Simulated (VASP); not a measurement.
# Eu2CoSi3 (P-6m2) in VASP: a series of runs

The runs below take Eu2CoSi3 through single point, with PBE.

Everything below comes from runs of VASP 6.6.1. Logs are shortened: lines on timing, memory, paths and dates and some standing lists are left out, and cuts for length are marked.

## 1. The cell of the first run

The structure is hexagonal, space group P-6m2 (No. 187). Conventional cell: a = 3.925 Å, b = 3.925 Å, c = 8.595 Å, α = 90.00°, β = 90.00°, γ = 120.00°. Within 4.2 Å of Eu (site symmetry 3m) lie 9 Si at 3.06 to 3.18 Å and 3 Co at 3.06 Å and 7 Eu at 3.93 to 4.12 Å. Within 3.1 Å of Co (site symmetry -6m2) lie 3 Si at 2.27 Å and 6 Eu at 3.06 Å. Si (site symmetry -6m2) has 3 Si at 2.27 Å within 3.0 Å. Within 3.1 Å of Si (site symmetry -6m2) lie 3 Co at 2.27 Å and 6 Eu at 3.06 Å. Si (site symmetry -6m2) has 3 Si at 2.27 Å within 3.0 Å.

## 2. Single point, PBE, collinear spin, ferromagnetic start

Contents of INCAR:

```
SYSTEM = Eu2CoSi3
  ALGO = Normal
  EDIFF = 1E-6
  ENCUT = 520
  GGA = PE
  ISIF = 2
  ISMEAR = -1
  ISPIN = 2
  LASPH = .TRUE.
  LCHARG = .TRUE.
  LELF = .TRUE.
  LMAXMIX = 6
  LORBIT = 11
  LREAL = .FALSE.
  LVHAR = .TRUE.
  LWAVE = .FALSE.
  MAGMOM = 7 7 2 0 0 0
  NBANDS = 40
  NELM = 150
  PREC = Accurate
  SIGMA = 0.05
```

Contents of KPOINTS:

```
k-points
0
G
  8 8 3
  0 0 0
```

Contents of POSCAR:

```
Eu2CoSi3
1.0
    3.9252732847      0.0000000000      0.0000000000
   -1.9626366423      3.3993863813      0.0000000000
    0.0000000000      0.0000000000      8.5950854147
Eu Co Si
2 1 3
Direct
    0.6666666667      0.3333333333      0.2602240000
    0.6666666667      0.3333333333      0.7397760000
    0.0000000000      0.0000000000      0.5000000000
    0.3333333333      0.6666666667      0.0000000000
    0.3333333333      0.6666666667      0.5000000000
    0.0000000000      0.0000000000      0.0000000000
```

Potentials or basis: VASP PAW PBE potentials, release 64 (Eu, Co, Si).

Launch:

```
cat potpaw_PBE.64/Eu/POTCAR potpaw_PBE.64/Co/POTCAR potpaw_PBE.64/Si/POTCAR > POTCAR
mpirun -np 1 vasp_std > vasp.out
```

OUTCAR:

```text
SYSTEM = Eu2CoSi3
   EDIFF = 1E-6
   ENCUT = 520
   GGA = PE
   ISIF = 2
   ISMEAR = -1
   ISPIN = 2
   LASPH = .TRUE.
   LORBIT = 11
   LREAL = .FALSE.
   NELM = 150
   PREC = Accurate

 ion  position               nearest neighbor table
   1  0.667  0.333  0.260-   5 3.06   3 3.06   5 3.06   3 3.06   3 3.06   5 3.06   4 3.18   6 3.18
                             4 3.18   6 3.18   6 3.18   4 3.18
   2  0.667  0.333  0.740-   5 3.06   3 3.06   5 3.06   3 3.06   3 3.06   5 3.06   4 3.18   6 3.18
                             4 3.18   6 3.18   6 3.18   4 3.18
   3  0.000  0.000  0.500-   5 2.27   5 2.27   5 2.27   1 3.06   2 3.06   2 3.06   1 3.06   2 3.06
                             1 3.06
   4  0.333  0.667  0.000-   6 2.27   6 2.27   6 2.27   1 3.18   2 3.18   1 3.18   2 3.18   1 3.18
                             2 3.18
   5  0.333  0.667  0.500-   3 2.27   3 2.27   3 2.27   1 3.06   2 3.06   1 3.06   2 3.06   1 3.06
                             2 3.06
   6  0.000  0.000  0.000-   4 2.27   4 2.27   4 2.27   1 3.18   2 3.18   2 3.18   1 3.18   2 3.18
                             1 3.18

  LATTYP: Found a hexagonal cell.
 ALAT       =     3.9252732847
 C/A-ratio  =     2.1896782189

  Lattice vectors:

 A1 = (   3.9252732847,   0.0000000000,   0.0000000000)
 A2 = (  -1.9626366423,   3.3993863813,   0.0000000000)
 A3 = (   0.0000000000,   0.0000000000,   8.5950854147)

Analysis of symmetry for initial positions (statically):
=====================================================================
 Subroutine PRICEL returns:
 Original cell was already a primitive cell.

 Routine SETGRP: Setting up the symmetry group for a
 hexagonal supercell.

 Subroutine GETGRP returns: Found 12 space group operations
 (whereof 12 operations were pure point group operations)
 out of a pool of 24 trial point group operations.

The static configuration has the point symmetry D_3h.

Analysis of symmetry for dynamics (positions and initial velocities):
=====================================================================
 Subroutine PRICEL returns:
 Original cell was already a primitive cell.

 Routine SETGRP: Setting up the symmetry group for a
 hexagonal supercell.

 Subroutine GETGRP returns: Found 12 space group operations
 (whereof 12 operations were pure point group operations)
 out of a pool of 24 trial point group operations.

The dynamic configuration has the point symmetry D_3h.

Analysis of structural, dynamic, and magnetic symmetry:
=====================================================================
 Subroutine PRICEL returns:
 Original cell was already a primitive cell.

 Routine SETGRP: Setting up the symmetry group for a
 hexagonal supercell.

 Subroutine GETGRP returns: Found 12 space group operations
 (whereof 12 operations were pure point group operations)
 out of a pool of 24 trial point group operations.

The overall configuration has the point symmetry D_3h.

 Subroutine INISYM returns: Found 12 space group operations
 (whereof 12 operations are pure point group operations),
 and found     1 'primitive' translations

----------------------------------------------------------------------------------------

                                     Primitive cell

  volume of cell :     114.6887

  direct lattice vectors                    reciprocal lattice vectors
     3.925273285  0.000000000  0.000000000     0.254759332  0.147085369  0.000000000
    -1.962636642  3.399386381  0.000000000     0.000000000  0.294170738  0.000000000
     0.000000000  0.000000000  8.595085415     0.000000000  0.000000000  0.116345557

  length of vectors
     3.925273285  3.925273285  8.595085415     0.294170738  0.294170738  0.116345557

  position of ions in fractional coordinates (direct lattice)
     0.666666667  0.333333333  0.260224000
     0.666666667  0.333333333  0.739776000
     0.000000000  0.000000000  0.500000000
[... 44 lines left out ...]
  0.375000  0.000000  0.000000      6.000000
  0.500000 -0.000000  0.000000      3.000000
  0.125000  0.125000  0.000000      6.000000
[... 12 lines left out ...]
  0.250000  0.250000  0.333333     12.000000
  0.375000  0.250000  0.333333     12.000000
   k-points           NKPTS =     20   k-points in BZ     NKDIM =     20   number of bands    NBANDS=     40
   number of dos      NEDOS =    301   number of ions     NIONS =      6
   total plane-waves  NPLWV =  57600
   dimension x,y,z NGX =    30 NGY =   30 NGZ =   64
   dimension x,y,z NGXF=    60 NGYF=   60 NGZF=  128
   ions per type =               2   1   3
   NGX,Y,Z   is equivalent  to a cutoff of  12.71, 12.71, 12.38 a.u.
   NGXF,Y,Z  is equivalent  to a cutoff of  25.41, 25.41, 24.76 a.u.
 SYSTEM =  Eu2CoSi3
   PREC   = accura    normal or accurate (medium, high low for compatibility)
   ISTART =      0    job   : 0-new  1-cont  2-samecut
   ICHARG =      2    charge: 1-file 2-atom 10-const
   ISPIN  =      2    spin polarized calculation?
   LNONCOLLINEAR =      F non collinear calculations
   LSORBIT =      F    spin-orbit coupling
   LASPH  =      T    aspherical Exc in radial PAW
   ENCUT  =  520.0 eV  38.22 Ry    6.18 a.u.   7.30  7.30 15.98*2*pi/ulx,y,z
   NELM   =    150;   NELMIN=  2; NELMDL= -5     # of ELM steps
   EDIFF  = 0.1E-05   stopping-criterion for ELM
   LREAL  =      F    real-space projection
   EDIFFG = 0.1E-04   stopping-criterion for IOM
   NSW    =      0    number of steps for IOM
   IBRION =     -1    ionic relax: 0-MD 1-quasi-New 2-CG
   NFREE  =      0    steps in history (QN), initial steepest desc. (CG)
   ISIF   =      2    stress and relaxation
   ISYM   =      2    0-nonsym 1-usesym 2-fastsym
   POTIM  = 0.5000    time-step for ionic-motion
   TEBEG  =    0.0;   TEEND  =   0.0 temperature during run
   PSTRESS=    0.0 pullay stress
   NELECT =      55.0000    total number of electrons
   NUPDOWN=      -1.0000    fix difference up-down
   EMIN   =  10.00;   EMAX   =-10.00  energy-range for DOS
   EFERMI =   0.00;   METHOD = LEGACY
   ISMEAR =    -1;   SIGMA  =   0.05  broadening in eV -4-tet -1-fermi 0-gaus
   EFERMI_NEDOS =   21; number of points for ismear=-14 and -15
   IALGO  =     38    algorithm
   IMIX   =      4    mixing-type and parameters
     AMIX     =   0.40;   BMIX     =  1.00
     AMIX_MAG =   1.60;   BMIX_MAG =  1.00
  volume/ion in A,a.u.               =      19.11       128.99
  Fermi-wavevector in a.u.,A,eV,Ry     =   1.281412  2.421518 22.341000  1.642017
  Thomas-Fermi vector in A             =   2.413784
   LORBIT       =     11    0 simple, 1 ext, 2 COOP (PROOUT), +10 PAW based schemes
   GGA     = PE    functional components
   LHFCALC =     F    Hartree Fock is set to
   AEXX    =    0.0000 exact exchange contribution
   IVDW    =     0    specifies the selected vdW correction
   LEPSILON=     F    determine dielectric tensor
   LRPA    =     F    only Hartree local field effects (RPA)
 spin polarized calculation
  energy-cutoff  :      520.00
  volume of cell :      114.69
 maximum number of plane-waves:      3145
 NGX is ok and might be reduce to    30

 number of electron      55.0000009 magnetization      13.4652055

 Free energy of the ion-electron system (eV)
  ---------------------------------------------------
  ext. energy  EPLUGINS =         0.00000000
  ---------------------------------------------------
  free energy    TOTEN  =       -48.97176739 eV

  energy without entropy =      -48.92368811  energy(sigma->0) =      -48.94772775

 E-fermi :   6.1479     XC(G=0): -10.8747

 val. band max:        6.1378266046   @ k =   0.5000  -0.0000   0.3333
 cond. band min:       6.1577310827   @ k =   0.3750   0.0000   0.3333
 fundamental gap:      0.0199044781
 Fermi energy:         6.1478712222

 spin component 1

 k-point     1 :       0.0000    0.0000    0.0000
  band No.  band energies     occupation
      1     -34.9144      1.00000
      2     -34.9099      1.00000
      3     -13.8751      1.00000
      4     -13.6736      1.00000
      5     -13.4726      1.00000
      6     -13.4726      1.00000
[... 829 lines left out ...]
     38       8.6135      0.00000
     39       9.3614      0.00000
 Fermi energy:         6.1478712222

 spin component 2

 k-point     1 :       0.0000    0.0000    0.0000
  band No.  band energies     occupation
      1     -31.9296      1.00000
      2     -31.9232      1.00000
      3     -11.8747      1.00000
      4     -11.5630      1.00000
      5     -11.2976      1.00000
      6     -11.2976      1.00000
[... 829 lines left out ...]
     38      10.6605      0.00000
     39      10.7250      0.00000
 [bands above 39 left out]

------------------------ aborting loop because EDIFF is reached ----------------------------------------

  FORCE on cell =-STRESS in cart. coord.  units (eV):
  Direction    XX          YY          ZZ          XY          YZ          ZX
  --------------------------------------------------------------------------------------
  -------------------------------------------------------------------------------------
  Total        4.0106933      4.0106933      1.7092216      0.0000000      0.0000000      0.0000000
  in kB       56.0285535     56.0285535     23.8774706      0.0000000      0.0000000      0.0000000
  external PRESSURE =      45.3115259 kB  Pullay stress =       0.0000000 kB

 VOLUME and BASIS-vectors are now :
 -----------------------------------------------------------------------------
  energy-cutoff  :      520.00
  volume of cell :      114.69
      direct lattice vectors                 reciprocal lattice vectors
     3.925273285  0.000000000  0.000000000     0.254759332  0.147085369  0.000000000
    -1.962636642  3.399386381  0.000000000     0.000000000  0.294170738  0.000000000
     0.000000000  0.000000000  8.595085415     0.000000000  0.000000000  0.116345557

 POSITION                                       TOTAL-FORCE (eV/Angst)
 -----------------------------------------------------------------------------------
      1.96264      1.13313      2.23665        -0.000000      0.000000     -0.143944
      1.96264      1.13313      6.35844        -0.000000      0.000000      0.143944
      0.00000      0.00000      4.29754         0.000000     -0.000000      0.000000
     -0.00000      2.26626      0.00000        -0.000000      0.000000      0.000000
     -0.00000      2.26626      4.29754         0.000000      0.000000      0.000000
      0.00000      0.00000      0.00000        -0.000000      0.000000      0.000000
 -----------------------------------------------------------------------------------
    total drift:                                0.000001     -0.000001      0.000000

  FREE ENERGIE OF THE ION-ELECTRON SYSTEM (eV)
  ---------------------------------------------------
  free  energy   TOTEN  =       -48.9717673883 eV

  energy  without entropy=      -48.9236881073  energy(sigma->0) =      -48.94772775

 total charge

# of ion       s       p       d       f       tot
--------------------------------------------------
    1        2.047   5.735   0.477   6.487  14.746
    2        2.047   5.735   0.477   6.487  14.746
    3        0.519   0.428   7.449   0.000   8.397
    4        0.746   0.968   0.000   0.000   1.714
    5        0.786   0.924   0.000   0.000   1.710
    6        0.746   0.970   0.000   0.000   1.716
--------------------------------------------------
tot          6.891  14.759   8.404  12.973  43.027

 magnetization (x)

# of ion       s       p       d       f       tot
--------------------------------------------------
    1       -0.010  -0.103   0.093   6.442   6.421
    2       -0.010  -0.103   0.093   6.442   6.421
    3       -0.010   0.016  -0.128   0.000  -0.122
    4       -0.005  -0.010   0.000   0.000  -0.014
    5       -0.009  -0.005   0.000   0.000  -0.014
    6       -0.005  -0.013   0.000   0.000  -0.018
--------------------------------------------------
tot         -0.048  -0.218   0.058  12.883  12.674
```

It took 4.5 min on 1 thread of Intel Xeon 6975P-C (Granite Rapids), shared host; peak memory 0.39 GiB.

Results:

* Free energy: -48.9718 eV
* Pressure: 4.5 GPa
* Largest force: 0.144 eV/Å
* Net moment: 13.47 μB per cell
* Site moments: Eu +6.42; Co -0.12; Si -0.01, -0.02 (each value once) μB
* Valence electrons inside the program's atomic spheres: Eu 14.75; Co 8.40; Si 1.71, 1.72 (each value once)

Forces on the atoms (eV/Å):
```
Eu   0.000  0.000 -0.144
Eu   0.000  0.000  0.144
Co   0.000  0.000  0.000
Si   0.000  0.000  0.000
Si   0.000  0.000  0.000
Si   0.000  0.000  0.000
```

Stress tensor (GPa, compression positive):
```
5.60 0.00 0.00
0.00 5.60 0.00
0.00 0.00 2.39
```

Caveat: the cell stands under pressure; spin-orbit coupling is left out, which moves the levels of the heavy elements; semilocal functionals describe open f shells poorly, which spoils levels, moments and volumes.

[end of part 1 of 2]
